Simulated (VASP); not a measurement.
Set up this calculation in VASP 6.6.1, as the native input.

```
Task                   : electric field gradients
Functional             : PBEsol
Potentials or basis    : VASP PAW PBE potentials, release 64 (Li_sv, O)
Cutoff                 : 650 eV
k mesh                 : 9 × 9 × 9
Occupations            : fermi-dirac, width 0.03 eV
Spin                   : no spin polarisation
Dipole correction      : no
Further INCAR settings : ALGO = Normal; EDIFF = 1e-08; NBANDS = 13
```

The structure of Li2O lies in POSCAR:

```
Li2O
1.0
   -0.0230950000      2.2979525000      2.2979525000
    2.2979525000     -0.0230950000      2.2979525000
    2.2979525000      2.2979525000     -0.0230950000
Li O
2 1
Direct
    0.2500000000      0.2500000000      0.2500000000
    0.7500000000      0.7500000000      0.7500000000
    0.0000000000      0.0000000000      0.0000000000
```

This cell differs from its parent crystal: equal xy, yz and zx shear strains of -1 %.

These files were run (other wordings do the same):

INCAR

```
PREC = Accurate
ENCUT = 650
EDIFF = 1E-8
ISMEAR = -1
SIGMA = 0.03
LREAL = False
LASPH = True
NELM = 120
ALGO = Normal
ISIF = 2
LWAVE = False
LCHARG = False
GGA = PS
LEFG = True
NBANDS = 13
GGA_COMPAT = False
```

KPOINTS

```
regular mesh
0
Gamma
  9 9 9
```

Potentials or basis: VASP PAW PBE potentials, release 64 (Li_sv, O).

Command:

```sh
$ cat potpaw_PBE.64/Li_sv/POTCAR potpaw_PBE.64/O/POTCAR > POTCAR
$ mpirun -np 1 vasp_std > vasp.out
```

It gave:

```yaml
Pressure: -2.2 GPa
Largest_force: 0.007 eV/Å
Band_gap_on_the_k_mesh: 4.90 eV (least direct gap 5.14 eV)
Largest_electric_field_gradient_by_atom: Li -0.1; O -3.3 V/Å²
```

Caveat: the cell differs from its parent crystal (equal xy, yz and zx shear strains of -1 %); without QUAD_EFG the Cq values of the log hold for a quadrupole moment of 1 mb, not for the nuclei; the PAW data sets were made with another functional, which shifts forces and pressure a little.

Wall time 39 s on 1 thread of Intel(R) Xeon(R) Platinum 8259CL CPU @ 2.50GHz (Skylake/Cascade Lake), on a shared host, peak memory 0.17 GiB.
